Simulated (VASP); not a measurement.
# CdPd (P4/mmm) in VASP: a series of runs

CdPd is run at these levels: LDA; tasks: vibrations by perturbation theory.

Program: VASP 6.6.1. These are calculated values, not measurements. Logs are shortened: lines on timing, memory, paths and dates and some standing lists are left out, and cuts for length are marked.

## 1. The cell of the first run

The structure is tetragonal, space group P4/mmm (No. 123). Conventional cell: a = 2.969 Å, b = 2.969 Å, c = 3.614 Å, α = 90.00°, β = 90.00°, γ = 90.00°. Cd (site symmetry 4/mmm) has 8 Pd at 2.77 Å and 6 Cd at 2.97 to 3.61 Å within 3.7 Å. Within 3.7 Å of Pd (site symmetry 4/mmm) lie 8 Cd at 2.77 Å and 6 Pd at 2.97 to 3.61 Å.

## 2. Vibrations by perturbation theory, LDA

Contents of INCAR:

```
SYSTEM = CdPd
  PREC = Accurate
  ENCUT = 520
  EDIFF = 1E-8
  ISMEAR = -1
  SIGMA = 0.15
  LREAL = .FALSE.
  LASPH = .TRUE.
  NELM = 80
  ALGO = Normal
  ISIF = 2
  LWAVE = .FALSE.
  LCHARG = .FALSE.
  GGA = CA
  NBANDS = 18
  IBRION = 8
  NSW = 1
```

Contents of KPOINTS:

```
regular mesh
0
G
  14 14 12
  0 0 0
```

Contents of POSCAR:

```
CdPd
1.0
    2.9688783309      0.0000000000      0.0000000000
    0.0000000000      2.9688783309      0.0000000000
    0.0000000000      0.0000000000      3.6136401924
Cd Pd
1 1
Direct
    0.0000000000      0.0000000000      0.0000000000
    0.5000000000      0.5000000000      0.5000000000
```

Potentials or basis: VASP PAW LDA potentials, release 64 (Cd, Pd).

Started as:

```console
> cat potpaw_LDA.64/Cd/POTCAR potpaw_LDA.64/Pd/POTCAR > POTCAR
> mpirun -np 1 vasp_std > vasp.out
```

OUTCAR:

```text
SYSTEM = CdPd
   PREC = Accurate
   ENCUT = 520
   EDIFF = 1E-8
   ISMEAR = -1
   LREAL = .FALSE.
   LASPH = .TRUE.
   NELM = 80
   ISIF = 2
   GGA = CA
   IBRION = 8
   NSW = 1

 ion  position               nearest neighbor table
   1  0.000  0.000  0.000-   2 2.77   2 2.77   2 2.77   2 2.77   2 2.77   2 2.77   2 2.77   2 2.77

   2  0.500  0.500  0.500-   1 2.77   1 2.77   1 2.77   1 2.77   1 2.77   1 2.77   1 2.77   1 2.77

  LATTYP: Found a simple tetragonal cell.
 ALAT       =     2.9688783309
 C/A-ratio  =     1.2171735550

  Lattice vectors:

 A1 = (   2.9688783309,   0.0000000000,   0.0000000000)
 A2 = (   0.0000000000,   2.9688783309,   0.0000000000)
 A3 = (   0.0000000000,   0.0000000000,   3.6136401924)

Analysis of symmetry for initial positions (statically):
=====================================================================
 Subroutine PRICEL returns:
 Original cell was already a primitive cell.

 Routine SETGRP: Setting up the symmetry group for a
 simple tetragonal supercell.

 Subroutine GETGRP returns: Found 16 space group operations
 (whereof 16 operations were pure point group operations)
 out of a pool of 16 trial point group operations.

The static configuration has the point symmetry D_4h.

Analysis of symmetry for dynamics (positions and initial velocities):
=====================================================================
 Subroutine PRICEL returns:
 Original cell was already a primitive cell.

 Routine SETGRP: Setting up the symmetry group for a
 simple tetragonal supercell.

 Subroutine GETGRP returns: Found 16 space group operations
 (whereof 16 operations were pure point group operations)
 out of a pool of 16 trial point group operations.

The dynamic configuration has the point symmetry D_4h.

 Subroutine INISYM returns: Found 16 space group operations
 (whereof 16 operations are pure point group operations),
 and found     1 'primitive' translations

----------------------------------------------------------------------------------------

[... 664 lines left out ...]

 VOLUME and BASIS-vectors are now :
 -----------------------------------------------------------------------------
  energy-cutoff  :      520.00
  volume of cell :       31.85
      direct lattice vectors                 reciprocal lattice vectors
     2.968878331  0.000000000  0.000000000     0.336827545  0.000000000  0.000000000
     0.000000000  2.968878331  0.000000000     0.000000000  0.336827545  0.000000000
     0.000000000  0.000000000  3.613640192     0.000000000  0.000000000  0.276729267

 POSITION                                       TOTAL-FORCE (eV/Angst)
 -----------------------------------------------------------------------------------
      0.00000      0.00000      0.00000         0.000000      0.000000      0.000000
      1.48444      1.48444      1.80682         0.000000      0.000000      0.000000
 -----------------------------------------------------------------------------------
    total drift:                                0.000000      0.000000     -0.000000

  FREE ENERGIE OF THE ION-ELECTRON SYSTEM (eV)
  ---------------------------------------------------
  free  energy   TOTEN  =        -8.8848050051 eV

  energy  without entropy=       -8.8468513788  energy(sigma->0) =       -8.86582819

[... ionic steps 2 to 3 ...]

--------------------------------------- Ionic step        4  -------------------------------------------

------------------------ aborting loop because EDIFF is reached ----------------------------------------
[... 11 lines left out ...]
[... ionic steps 8 to 8 ...]

--------------------------------------- Ionic step        9  -------------------------------------------

 Free energy of the ion-electron system (eV)
  ---------------------------------------------------
  ---------------------------------------------------
  free energy    TOTEN  =        -0.26281371 eV

  energy without entropy =       -0.26281371

------------------------ aborting loop because EDIFF is reached ----------------------------------------

 INTERNAL STRAIN TENSOR  FOR ION    2  DIRECTION 3   (eV/Angst):
 -----------------------------------------------------------------------------
     0.00180  0.00000  0.00000
     0.00000  0.00180  0.00000
     0.00000 -0.00000  0.01200

 INTERNAL STRAIN TENSOR FOR ION    2 for displacements in x,y,z  (eV/Angst):
          X           Y           Z          XY          YZ          ZX
  --------------------------------------------------------------------------------
  x     0.00000     0.00000     0.00000     0.00000     0.00000     0.00000
  y     0.00000     0.00000     0.00000     0.00000     0.00000     0.00000
  z     0.00000     0.00000     0.00000     0.00000     0.00000     0.00000

 SECOND DERIVATIVES (NOT SYMMETRIZED)
 ------------------------------------
               1X          1Y          1Z          2X          2Y          2Z
  1X    -5.149055    0.000000    0.000000    5.149055    0.000000    0.000000
  1Y     0.000000   -5.149055    0.000000    0.000000    5.149055    0.000000
  1Z     0.000000    0.000000   -8.009503    0.000000    0.000000    8.009503
  2X     5.136644    0.000000    0.000000   -5.136644    0.000000    0.000000
  2Y     0.000000    5.136644    0.000000    0.000000   -5.136644    0.000000
  2Z     0.000000    0.000000    8.036419    0.000000   -0.000000   -8.036419

 Eigenvectors and eigenvalues of the dynamical matrix
 ----------------------------------------------------

   1 f  =    5.989169 THz    37.631061 2PiTHz  199.777184 cm-1    24.769203 meV
             X         Y         Z           dx          dy          dz
      0.000000  0.000000  0.000000     0.000000   -0.000000   -0.696759
      1.484439  1.484439  1.806820     0.000000    0.000000    0.717305
[... 21 lines left out ...]
   6 f/i=    0.005021 THz     0.031549 2PiTHz    0.167487 cm-1     0.020766 meV
             X         Y         Z           dx          dy          dz
      0.000000  0.000000  0.000000     0.000000   -0.000000   -0.717305
      1.484439  1.484439  1.806820     0.000000    0.000000   -0.696759

--------------------------------------------------------------------------------------------------------

 ELASTIC MODULI CONTR FROM IONIC RELAXATION (kBar)
 Direction    XX          YY          ZZ          XY          YZ          ZX
 --------------------------------------------------------------------------------
 XX           0.0000      0.0000      0.0000      0.0000      0.0000      0.0000
 YY           0.0000      0.0000      0.0000      0.0000      0.0000      0.0000
 ZZ           0.0000      0.0000      0.0000      0.0000      0.0000      0.0000
 XY           0.0000      0.0000      0.0000      0.0000      0.0000      0.0000
 YZ           0.0000      0.0000      0.0000      0.0000      0.0000      0.0000
 ZX           0.0000      0.0000      0.0000      0.0000      0.0000      0.0000
 --------------------------------------------------------------------------------
```

Run time: 20 min. Hardware: 1 thread of Intel Xeon 8259CL, shared host; peak memory 0.86 GiB.

What came out:

* Highest phonon frequency at Γ: 200 cm⁻¹

Phonon frequencies in cm⁻¹ (negative: imaginary):
```tsv
q point	frequencies
(0.000, 0.000, 0.000)	0 0 0 160 160 200
```

Caveat: the cell stands under pressure or tension, which shifts response properties.

## 3. Vibrations by perturbation theory, LDA (16.24 Å³/atom)

This run uses another cell than the first one, of 16.24 Å³/atom.

Contents of INCAR:

```
PREC     = Accurate       # precision mode
ENCUT    = 520            # plane-wave cutoff, eV
EDIFF    = 1E-8           # SCF threshold, eV
ISMEAR   = -1             # smearing method
SIGMA    = 0.15           # smearing width, eV
LREAL    = F              # projectors in reciprocal space
LASPH    = T              # aspherical terms in the spheres
NELM     = 80             # most SCF steps
ALGO     = Fast           # electronic algorithm
ISIF     = 2              # what is computed and relaxed
LWAVE    = F              # write WAVECAR
LCHARG   = F              # write CHGCAR
GGA      = CA             # functional
NBANDS   = 18             # bands
IBRION   = 8              # ionic algorithm
NSW      = 1              # ionic steps
```

Contents of KPOINTS:

```
regular mesh
0
Gamma
  14 14 12
```

Contents of POSCAR:

```
CdPd
1.0
    2.9906575968      0.0000000000      0.0000000000
    0.0000000000      2.9906575968      0.0000000000
    0.0000000000      0.0000000000      3.6324236398
Cd Pd
1 1
Direct
    0.0000000000      0.0000000000      0.0000000000
    0.5000000000      0.5000000000      0.5000000000
```

Potentials or basis: VASP PAW LDA potentials, release 64 (Cd, Pd).

Started as:

```console
> cat potpaw_LDA.64/Cd/POTCAR potpaw_LDA.64/Pd/POTCAR > POTCAR
> mpirun -np 1 vasp_std > vasp.out
```

OUTCAR:

```text
PREC = Accurate
   ENCUT = 520
   EDIFF = 1E-8
   ISMEAR = -1
   LREAL = F
   LASPH = T
   NELM = 80
   ISIF = 2
   GGA = CA
   IBRION = 8
   NSW = 1

 ion  position               nearest neighbor table
   1  0.000  0.000  0.000-   2 2.79   2 2.79   2 2.79   2 2.79   2 2.79   2 2.79   2 2.79   2 2.79

   2  0.500  0.500  0.500-   1 2.79   1 2.79   1 2.79   1 2.79   1 2.79   1 2.79   1 2.79   1 2.79

  LATTYP: Found a simple tetragonal cell.
 ALAT       =     2.9906575968
 C/A-ratio  =     1.2145902773

[... 772 lines left out ...]
               1X          1Y          1Z          2X          2Y          2Z
  1X    -4.699405    0.000000    0.000000    4.699405    0.000000    0.000000
  1Y     0.000000   -4.699405    0.000000    0.000000    4.699405    0.000000
  1Z     0.000000    0.000000   -7.244612    0.000000   -0.000000    7.244612
  2X     4.670438    0.000000    0.000000   -4.670438    0.000000    0.000000
  2Y     0.000000    4.670438    0.000000    0.000000   -4.670438    0.000000
  2Z     0.000000   -0.000000    7.236130    0.000000    0.000000   -7.236130

 Eigenvectors and eigenvalues of the dynamical matrix
 ----------------------------------------------------

   1 f  =    5.689395 THz    35.747521 2PiTHz  189.777780 cm-1    23.529435 meV
             X         Y         Z           dx          dy          dz
      0.000000  0.000000  0.000000    -0.000000   -0.000000   -0.697570
      1.495329  1.495329  1.816212     0.000000    0.000000    0.716517
[... 21 lines left out ...]
   6 f/i=    0.007072 THz     0.044434 2PiTHz    0.235891 cm-1     0.029247 meV
             X         Y         Z           dx          dy          dz
      0.000000  0.000000  0.000000    -0.107423    0.707534    0.000000
      1.495329  1.495329  1.816212    -0.104845    0.690553    0.000000

--------------------------------------------------------------------------------------------------------

 ELASTIC MODULI CONTR FROM IONIC RELAXATION (kBar)
 Direction    XX          YY          ZZ          XY          YZ          ZX
 --------------------------------------------------------------------------------
 XX           0.0000      0.0000      0.0000      0.0000      0.0000      0.0000
 YY           0.0000      0.0000      0.0000      0.0000      0.0000      0.0000
 ZZ           0.0000      0.0000      0.0000      0.0000      0.0000      0.0000
 XY           0.0000      0.0000      0.0000      0.0000      0.0000      0.0000
 YZ           0.0000      0.0000      0.0000      0.0000      0.0000      0.0000
 ZX           0.0000      0.0000      0.0000      0.0000      0.0000      0.0000
 --------------------------------------------------------------------------------
```

It took 19 min on 1 thread of Intel Xeon 8259CL, shared host; peak memory 0.88 GiB.

Results:

- Highest phonon frequency at Γ: 190 cm⁻¹

Phonon frequencies in cm⁻¹ (negative: imaginary):
| q point | frequencies |
| --- | --- |
| (0.000, 0.000, 0.000) | 0 0 0 153 153 190 |

Caveat: the cell stands under pressure or tension, which shifts response properties.

[end of part 1 of 2]
